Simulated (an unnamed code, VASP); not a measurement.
## One calculation of WC, two programs

```xyz
2
Lattice="2.9150 0.0000 0.0000 -1.4575 2.5245 0.0000 0.0000 0.0000 2.8351" Properties=species:S:1:pos:R:3 pbc="T T T"
W     0.0000    0.0000    0.0000
C     1.4575    0.8415    1.4175
```

Alike in both runs: functional r2SCAN; k mesh 9 × 9 × 8; occupations gaussian, width 0.1 eV; no spin polarisation.

The unnamed code relaxed the structure, and its values are those at the end. VASP's run is a single point on that final structure, the one shown.

|  | VASP | unnamed code |
| --- | --- | --- |
| version | VASP 6.6.1 | unnamed code |
| potentials or method | VASP PAW PBE potentials, release 64 (W_sv, C) | scalar-relativistic, plane waves, PAW |
| plane-wave cutoff (eV) | 520 | 600 |
| valence electrons in the cell | 18 | 18 |

```tsv
	VASP	unnamed code	unnamed code less VASP
gap on the k mesh at the Fermi level (eV)	none	none	-
pressure (GPa)	1.4	-0.3	-1.73
```

VASP's potentials were made for PBE, not for r2SCAN. A gap of «none» marks a metal or a gap that the smearing closes.

Spin-orbit coupling is off throughout.

Run times:

- unnamed code: 5.6 s of wall time on 4 threads of an AMD EPYC 7R43 (Zen 3), started by `dft run input.yaml --threads 4 --pin off --max-ram 10240MiB --backend cpu --events-out ev --progress --plain --runs-dir out`.

Each run was timed once on a host shared with other jobs, which can slow it. The unnamed code's time covers its whole relaxation, of 4 steps. The unnamed code was a development build.
